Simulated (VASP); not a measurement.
# MgS (I4/mmm) in VASP: a series of runs

MgS is run at these levels: LDA; tasks: single point.

All numbers are computed with VASP 6.6.1; they aren't measurements. Logs are shortened: lines on timing, memory, paths and dates and some standing lists are left out, and cuts for length are marked.

### 1 The cell of the first run

The structure is tetragonal, space group I4/mmm (No. 139). The conventional cell has a = 3.581 Å, b = 3.581 Å, c = 5.164 Å, α = 90.00°, β = 90.00°, γ = 90.00°. Mg (site symmetry 4/mmm) has 6 S at 2.53 to 2.58 Å within 3.3 Å. Within 3.3 Å of S (site symmetry 4/mmm) lie 6 Mg at 2.53 to 2.58 Å.

### 2 Single point, LDA

The input, INCAR:

```
PREC = Accurate
ENCUT = 600
EDIFF = 1E-6
ISMEAR = 0
SIGMA = 0.02
LREAL = False
LASPH = True
NELM = 120
ALGO = Normal
ISIF = 2
LWAVE = False
LCHARG = False
NBANDS = 16
GGA_COMPAT = False
```

The input, KPOINTS:

```
Automatic mesh
0
Gamma
  6 6 6
```

The input, POSCAR:

```
MgS
1.0
    3.5812699234      0.0000000000      0.0000000000
    0.0000000000      3.5812699234      0.0000000000
    0.0000000000      0.0000000000      5.1635152246
Mg S
2 2
Direct
    0.0000000000      0.0000000000      0.0000000000
    0.5000000000      0.5000000000      0.5000000000
    0.5000000000      0.5000000000      0.0000000000
    0.0000000000      0.0000000000      0.5000000000
```

Potentials or basis: VASP PAW LDA potentials, release 64 (Mg, S).

Command:

```console
> cat potpaw_LDA.64/Mg/POTCAR potpaw_LDA.64/S/POTCAR > POTCAR
> mpirun -np 1 vasp_std > vasp.out
```

OUTCAR:

```text
PREC = Accurate
   ENCUT = 600
   EDIFF = 1E-6
   ISMEAR = 0
   LREAL = False
   LASPH = True
   NELM = 120
   ISIF = 2

 ion  position               nearest neighbor table
   1  0.000  0.000  0.000-   3 2.53   3 2.53   3 2.53   3 2.53   4 2.58   4 2.58   2 3.62   2 3.62
                             2 3.62   2 3.62   2 3.62   2 3.62   2 3.62   2 3.62
   2  0.500  0.500  0.500-   4 2.53   4 2.53   4 2.53   4 2.53   3 2.58   3 2.58   1 3.62   1 3.62
                             1 3.62   1 3.62   1 3.62   1 3.62   1 3.62   1 3.62
   3  0.500  0.500  0.000-   1 2.53   1 2.53   1 2.53   1 2.53   2 2.58   2 2.58
   4  0.000  0.000  0.500-   2 2.53   2 2.53   2 2.53   2 2.53   1 2.58   1 2.58

  LATTYP: Found a simple tetragonal cell.
 ALAT       =     3.5812699234
 C/A-ratio  =     1.4418112388

  Lattice vectors:

 A1 = (   3.5812699234,   0.0000000000,   0.0000000000)
 A2 = (   0.0000000000,   3.5812699234,   0.0000000000)
 A3 = (   0.0000000000,   0.0000000000,   5.1635152246)

Analysis of symmetry for initial positions (statically):
=====================================================================
 Subroutine PRICEL returns following result:

  LATTYP: Found a body centered tetragonal cell.
 ALAT       =     3.5812699234
 C/A-ratio  =     1.4418112388

  Lattice vectors:

 A1 = (   1.7906349617,  -1.7906349617,  -2.5817576123)
 A2 = (  -1.7906349617,   1.7906349617,  -2.5817576123)
 A3 = (   1.7906349617,   1.7906349617,   2.5817576123)

   2 primitive cells build up your supercell.

 Routine SETGRP: Setting up the symmetry group for a
 simple tetragonal supercell.

 Subroutine GETGRP returns: Found 16 space group operations
 (whereof 16 operations were pure point group operations)
 out of a pool of 16 trial point group operations.

The static configuration has the point symmetry D_4h.

Analysis of symmetry for dynamics (positions and initial velocities):
=====================================================================
 Subroutine PRICEL returns following result:

  LATTYP: Found a body centered tetragonal cell.
 ALAT       =     3.5812699234
 C/A-ratio  =     1.4418112388

  Lattice vectors:

 A1 = (   1.7906349617,  -1.7906349617,  -2.5817576123)
 A2 = (  -1.7906349617,   1.7906349617,  -2.5817576123)
 A3 = (   1.7906349617,   1.7906349617,   2.5817576123)

   2 primitive cells build up your supercell.

 Routine SETGRP: Setting up the symmetry group for a
 simple tetragonal supercell.

 Subroutine GETGRP returns: Found 16 space group operations
 (whereof 16 operations were pure point group operations)
 out of a pool of 16 trial point group operations.

The dynamic configuration has the point symmetry D_4h.

 Subroutine INISYM returns: Found 16 space group operations
 (whereof 16 operations are pure point group operations),
 and found     2 'primitive' translations

----------------------------------------------------------------------------------------

                                     Primitive cell

  volume of cell :      33.1123

  direct lattice vectors                    reciprocal lattice vectors
     1.790634962 -1.790634962 -2.581757612     0.279230558  0.000000000 -0.193666515
    -1.790634962  1.790634962 -2.581757612     0.000000000  0.279230558 -0.193666515
     1.790634962  1.790634962  2.581757612     0.279230558  0.279230558  0.000000000

  length of vectors
     3.616382101  3.616382101  3.616382101     0.339818222  0.339818222  0.394891643

  position of ions in fractional coordinates (direct lattice)
     0.000000000  0.000000000  0.000000000
     0.500000000  0.500000000  0.000000000

  ion indices of the primitive-cell ions
   primitive index   ion index
                 1           1
                 2           4

----------------------------------------------------------------------------------------

 KPOINTS: Automatic mesh

Automatic generation of k-mesh.
 Grid dimensions read from file:
 generate k-points for:    6    6    6

 Generating k-lattice:

  Cartesian coordinates                     Fractional coordinates (reciprocal lattice)
     0.046538426  0.000000000  0.000000000     0.166666667  0.000000000  0.000000000
     0.000000000  0.046538426  0.000000000     0.000000000  0.166666667  0.000000000
     0.000000000  0.000000000  0.032277753     0.000000000  0.000000000  0.166666667

  Length of vectors
     0.046538426  0.046538426  0.032277753

  Shift w.r.t. Gamma in fractional coordinates (k-lattice)
     0.000000000  0.000000000  0.000000000

 Subroutine IBZKPT returns following result:
 ===========================================

 Found     40 irreducible k-points:

 Following reciprocal coordinates:
            Coordinates               Weight
  0.000000  0.000000  0.000000      1.000000
  0.166667  0.000000  0.000000      4.000000
  0.333333  0.000000  0.000000      4.000000
  0.500000  0.000000  0.000000      2.000000
  0.166667  0.166667  0.000000      4.000000
  0.333333  0.166667  0.000000      8.000000
[... 16 lines left out ...]
  0.333333  0.000000  0.333333      8.000000
  0.500000  0.000000  0.333333      4.000000
 [... further k-points ...]
   k-points           NKPTS =     40   k-points in BZ     NKDIM =     40   number of bands    NBANDS=     16
   number of dos      NEDOS =    301   number of ions     NIONS =      4
   total plane-waves  NPLWV =  37800
   dimension x,y,z NGX =    30 NGY =   30 NGZ =   42
   dimension x,y,z NGXF=    60 NGYF=   60 NGZF=   84
   ions per type =               2   2
   NGX,Y,Z   is equivalent  to a cutoff of  13.93, 13.93, 13.52 a.u.
   NGXF,Y,Z  is equivalent  to a cutoff of  27.85, 27.85, 27.04 a.u.
 SYSTEM =  unknown system
   PREC   = accura    normal or accurate (medium, high low for compatibility)
   ISTART =      0    job   : 0-new  1-cont  2-samecut
   ICHARG =      2    charge: 1-file 2-atom 10-const
   ISPIN  =      1    spin polarized calculation?
   LNONCOLLINEAR =      F non collinear calculations
   LSORBIT =      F    spin-orbit coupling
   LASPH  =      T    aspherical Exc in radial PAW
   ENCUT  =  600.0 eV  44.10 Ry    6.64 a.u.   7.15  7.15 10.31*2*pi/ulx,y,z
   NELM   =    120;   NELMIN=  2; NELMDL= -5     # of ELM steps
   EDIFF  = 0.1E-05   stopping-criterion for ELM
   LREAL  =      F    real-space projection
   EDIFFG = 0.1E-04   stopping-criterion for IOM
   NSW    =      0    number of steps for IOM
   IBRION =     -1    ionic relax: 0-MD 1-quasi-New 2-CG
   NFREE  =      0    steps in history (QN), initial steepest desc. (CG)
   ISIF   =      2    stress and relaxation
   ISYM   =      2    0-nonsym 1-usesym 2-fastsym
   POTIM  = 0.5000    time-step for ionic-motion
   TEBEG  =    0.0;   TEEND  =   0.0 temperature during run
   PSTRESS=    0.0 pullay stress
   NELECT =      16.0000    total number of electrons
   NUPDOWN=      -1.0000    fix difference up-down
   EMIN   =  10.00;   EMAX   =-10.00  energy-range for DOS
   EFERMI =   0.00;   METHOD = LEGACY
   ISMEAR =     0;   SIGMA  =   0.02  broadening in eV -4-tet -1-fermi 0-gaus
   EFERMI_NEDOS =   21; number of points for ismear=-14 and -15
   IALGO  =     38    algorithm
   IMIX   =      4    mixing-type and parameters
     AMIX     =   0.40;   BMIX     =  1.00
     AMIX_MAG =   1.60;   BMIX_MAG =  1.00
  volume/ion in A,a.u.               =      16.56       111.73
  Fermi-wavevector in a.u.,A,eV,Ry     =   1.019628  1.926817 14.145170  1.039641
  Thomas-Fermi vector in A             =   2.153152
   LORBIT       =      0    0 simple, 1 ext, 2 COOP (PROOUT), +10 PAW based schemes
   GGA     = CA    functional components
   LHFCALC =     F    Hartree Fock is set to
   AEXX    =    0.0000 exact exchange contribution
   IVDW    =     0    specifies the selected vdW correction
   LEPSILON=     F    determine dielectric tensor
   LRPA    =     F    only Hartree local field effects (RPA)
 non-spin polarized calculation
 Gauss-broadening in eV      SIGMA  =   0.02
  energy-cutoff  :      600.00
  volume of cell :       66.22
 maximum number of plane-waves:      2236
 NGX is ok and might be reduce to    30

 number of electron      16.0000000 magnetization

 Free energy of the ion-electron system (eV)
  ---------------------------------------------------
  ext. energy  EPLUGINS =         0.00000000
  ---------------------------------------------------
  free energy    TOTEN  =       -19.17410466 eV

  energy without entropy =      -19.17410466  energy(sigma->0) =      -19.17410466

 E-fermi :   4.3204     XC(G=0): -10.2433

 val. band max:        4.2090794969   @ k =   0.0000   0.0000   0.0000
 cond. band min:       6.8074544205   @ k =   0.5000   0.5000   0.0000
 fundamental gap:      2.5983749236
 Fermi energy:         4.3203634760

 k-point     1 :       0.0000    0.0000    0.0000
  band No.  band energies     occupation
      1      -8.8545      2.00000
      2      -6.9815      2.00000
      3      -0.4511      2.00000
      4       2.3668      2.00000
      5       2.3668      2.00000
      6       4.1270      2.00000
[... 8 lines left out ...]
     15      14.3398      0.00000
     16      14.6211      0.00000

 k-point     2 :       0.1667    0.0000    0.0000
  band No.  band energies     occupation
      1      -8.6521      2.00000
      2      -6.9524      2.00000
      3      -0.2078      2.00000
      4       1.3456      2.00000
      5       2.5219      2.00000
      6       2.9368      2.00000
[... 8 lines left out ...]
     15      13.3874      0.00000
     16      14.2311      0.00000

 k-point     3 :       0.3333    0.0000    0.0000
  band No.  band energies     occupation
      1      -8.1070      2.00000
      2      -7.0172      2.00000
      3       0.1518      2.00000
      4       0.4998      2.00000
      5       1.1813      2.00000
      6       2.8376      2.00000
[... 8 lines left out ...]
     15      13.1223      0.00000
     16      13.2459      0.00000
[... 362 lines left out ...]
 k-point    23 :       0.3333    0.0000    0.3333
  band No.  band energies     occupation
      1      -7.8338      2.00000
      2      -7.2807      2.00000
      3      -0.6344      2.00000
      4       0.0096      2.00000
      5       2.3419      2.00000
      6       3.1684      2.00000
[... 8 lines left out ...]
     15      13.8122      0.00000
     16      13.8822      0.00000

 k-point    24 :       0.5000    0.0000    0.3333
  band No.  band energies     occupation
      1      -7.3765      2.00000
      2      -7.3765      2.00000
      3      -0.8860      2.00000
      4      -0.8860      2.00000
      5       3.0380      2.00000
      6       3.0380      2.00000
[... 8 lines left out ...]
     15      14.7713      0.00000
     16      14.7713      0.00000

 [... further k-points ...]

------------------------ aborting loop because EDIFF is reached ----------------------------------------

  FORCE on cell =-STRESS in cart. coord.  units (eV):
  Direction    XX          YY          ZZ          XY          YZ          ZX
  --------------------------------------------------------------------------------------
  -------------------------------------------------------------------------------------
  Total        0.8188255      0.8188255     -0.2461525      0.0000000      0.0000000      0.0000000
  in kB       19.8099039     19.8099039     -5.9551860      0.0000000      0.0000000      0.0000000
  external PRESSURE =      11.2215406 kB  Pullay stress =       0.0000000 kB

 VOLUME and BASIS-vectors are now :
 -----------------------------------------------------------------------------
  energy-cutoff  :      600.00
  volume of cell :       66.22
      direct lattice vectors                 reciprocal lattice vectors
     3.581269923  0.000000000  0.000000000     0.279230558  0.000000000  0.000000000
     0.000000000  3.581269923  0.000000000     0.000000000  0.279230558  0.000000000
     0.000000000  0.000000000  5.163515225     0.000000000  0.000000000  0.193666515

 POSITION                                       TOTAL-FORCE (eV/Angst)
 -----------------------------------------------------------------------------------
      0.00000      0.00000      0.00000        -0.000000     -0.000000     -0.000000
      1.79063      1.79063      2.58176         0.000000      0.000000     -0.000000
      1.79063      1.79063      0.00000         0.000000      0.000000      0.000000
      0.00000      0.00000      2.58176        -0.000000     -0.000000     -0.000000
 -----------------------------------------------------------------------------------
    total drift:                                0.000000      0.000000      0.000000

  FREE ENERGIE OF THE ION-ELECTRON SYSTEM (eV)
  ---------------------------------------------------
  free  energy   TOTEN  =       -19.1741046619 eV

  energy  without entropy=      -19.1741046619  energy(sigma->0) =      -19.17410466
```

It took 38 s on 1 thread of Intel Xeon (Emerald Rapids), shared host; peak memory 0.19 GiB.

Results:

- Free energy: -19.1741 eV
- Pressure: 1.1 GPa
- Band gap on the k mesh: 2.60 eV

Levels at points of the mesh, in eV from the valence-band top:
```tsv
k point	band 4	band 5	band 6	band 7	band 8	band 9	band 10	band 11	band 12	band 13
(0.00, 0.00, 0.00)	-1.84	-1.84	-0.08	-0.08	0.00	2.71	3.94	4.05	7.60	7.81
(0.50, 0.00, 0.00)	-4.13	-2.62	-2.62	-0.73	-0.73	5.61	5.61	7.79	7.79	7.79
(0.50, 0.50, 0.00)	-4.63	-2.02	-2.02	-1.85	-1.85	2.60	2.60	3.98	3.98	12.42
(0.00, 0.00, 0.50)	-2.75	-1.10	-1.10	-1.10	-1.10	4.96	4.96	5.29	5.29	8.33
(0.50, 0.00, 0.50)	-5.30	-0.76	-0.76	-0.69	-0.69	4.41	4.41	6.66	6.66	6.87
(0.50, 0.50, 0.50)	-3.64	-3.64	-3.64	-2.56	-2.56	5.15	5.15	7.76	7.76	7.76
```

A k mesh can miss the band edges.

### 3 Single point, LDA

This run uses another cell than the first one, of 16.62 Å³/atom.

The input, INCAR:

```
ALGO = Normal
EDIFF = 1E-6
ENCUT = 600
GGA = CA
GGA_COMPAT = False
ISIF = 2
ISMEAR = 0
LASPH = True
LCHARG = False
LREAL = False
LWAVE = False
NBANDS = 16
NELM = 120
PREC = Accurate
SIGMA = 0.02
```

The input, KPOINTS:

```
k-points
0
Gamma
  6 6 6
```

Edit POSCAR of step 2 so:

```diff
@@ -4,3 +4,3 @@
     0.0000000000      3.5812699234      0.0000000000
-    0.0000000000      0.0000000000      5.1635152246
+    0.0000000000      0.0000000000      5.1823001240
 Mg S
```

Potentials or basis: VASP PAW LDA potentials, release 64 (Mg, S).

Command:

```console
> cat potpaw_LDA.64/Mg/POTCAR potpaw_LDA.64/S/POTCAR > POTCAR
> mpirun -np 1 vasp_std > vasp.out
```

OUTCAR:

```text
EDIFF = 1E-6
   ENCUT = 600
   GGA = CA
   ISIF = 2
   ISMEAR = 0
   LASPH = True
   LREAL = False
   NELM = 120
   PREC = Accurate

 ion  position               nearest neighbor table
   1  0.000  0.000  0.000-   3 2.53   3 2.53   3 2.53   3 2.53   4 2.59   4 2.59   2 3.62   2 3.62
                             2 3.62   2 3.62   2 3.62   2 3.62   2 3.62   2 3.62
   2  0.500  0.500  0.500-   4 2.53   4 2.53   4 2.53   4 2.53   3 2.59   3 2.59   1 3.62   1 3.62
[... 679 lines left out ...]
  Direction    XX          YY          ZZ          XY          YZ          ZX
  --------------------------------------------------------------------------------------
  -------------------------------------------------------------------------------------
  Total        0.7552730      0.7552730     -0.4807606      0.0000000      0.0000000      0.0000000
  in kB       18.2061389     18.2061389    -11.5889159      0.0000000      0.0000000      0.0000000
  external PRESSURE =       8.2744539 kB  Pullay stress =       0.0000000 kB

 VOLUME and BASIS-vectors are now :
 -----------------------------------------------------------------------------
  energy-cutoff  :      600.00
  volume of cell :       66.47
      direct lattice vectors                 reciprocal lattice vectors
     3.581269923  0.000000000  0.000000000     0.279230558  0.000000000  0.000000000
     0.000000000  3.581269923  0.000000000     0.000000000  0.279230558  0.000000000
     0.000000000  0.000000000  5.182300124     0.000000000  0.000000000  0.192964509

 POSITION                                       TOTAL-FORCE (eV/Angst)
 -----------------------------------------------------------------------------------
      0.00000      0.00000      0.00000         0.000000     -0.000000     -0.000000
      1.79063      1.79063      2.59115         0.000000     -0.000000      0.000000
      1.79063      1.79063      0.00000        -0.000000      0.000000      0.000000
      0.00000      0.00000      2.59115         0.000000     -0.000000     -0.000000
 -----------------------------------------------------------------------------------
    total drift:                                0.000000      0.000000      0.000000

  FREE ENERGIE OF THE ION-ELECTRON SYSTEM (eV)
  ---------------------------------------------------
  free  energy   TOTEN  =       -19.1727939225 eV

  energy  without entropy=      -19.1727939225  energy(sigma->0) =      -19.17279392
```

OSZICAR:

```text
N       E                     dE             d eps       ncg     rms          rms(c)
DAV:   1     0.607332552247E+02    0.60733E+02   -0.70039E+03  1280   0.935E+02
DAV:   2    -0.149853013549E+02   -0.75719E+02   -0.68258E+02  1856   0.147E+02
DAV:   3    -0.199707298099E+02   -0.49854E+01   -0.49638E+01  1720   0.403E+01
DAV:   4    -0.200154419044E+02   -0.44712E-01   -0.44705E-01  1544   0.468E+00
DAV:   5    -0.200160579014E+02   -0.61600E-03   -0.61598E-03  1720   0.559E-01    0.663E+00
DAV:   6    -0.192792227705E+02    0.73684E+00   -0.99641E-01  1352   0.476E+00    0.490E+00
DAV:   7    -0.191820990622E+02    0.97124E-01   -0.30750E-01  1584   0.267E+00    0.294E+00
DAV:   8    -0.191741028313E+02    0.79962E-02   -0.28829E-02  1392   0.906E-01    0.124E+00
DAV:   9    -0.191728124954E+02    0.12903E-02   -0.22754E-03  1496   0.269E-01    0.196E-01
DAV:  10    -0.191727940768E+02    0.18419E-04   -0.19537E-04  1664   0.678E-02    0.376E-02
DAV:  11    -0.191727953373E+02   -0.12605E-05   -0.42859E-06  1608   0.129E-02    0.388E-02
DAV:  12    -0.191727939683E+02    0.13689E-05   -0.27636E-06  1288   0.831E-03    0.111E-02
DAV:  13    -0.191727939225E+02    0.45876E-07   -0.28470E-07   792   0.289E-03
   1 F= -.19172794E+02 E0= -.19172794E+02  d E =-.147604E-16
```

stdout:

```text
POSCAR found type information on POSCAR MgS
 POSCAR found :  2 types and       4 ions
 scaLAPACK will be used
 LDA part: xc-table for (Slater(with rela. corr.)+CA(PZ))
 , standard interpolation
 POSCAR, INCAR and KPOINTS ok, starting setup
 FFT: planning ... GRIDC
 FFT: planning ... GRID_SOFT
 FFT: planning ... GRID
 WAVECAR not read
 entering main loop
```

Run time: 28 s. Hardware: 1 thread of Intel Xeon 8481C, shared host; peak memory 0.19 GiB.

What came out:

- Free energy: -19.1728 eV
- Pressure: 0.8 GPa
- Band gap on the k mesh: 2.58 eV
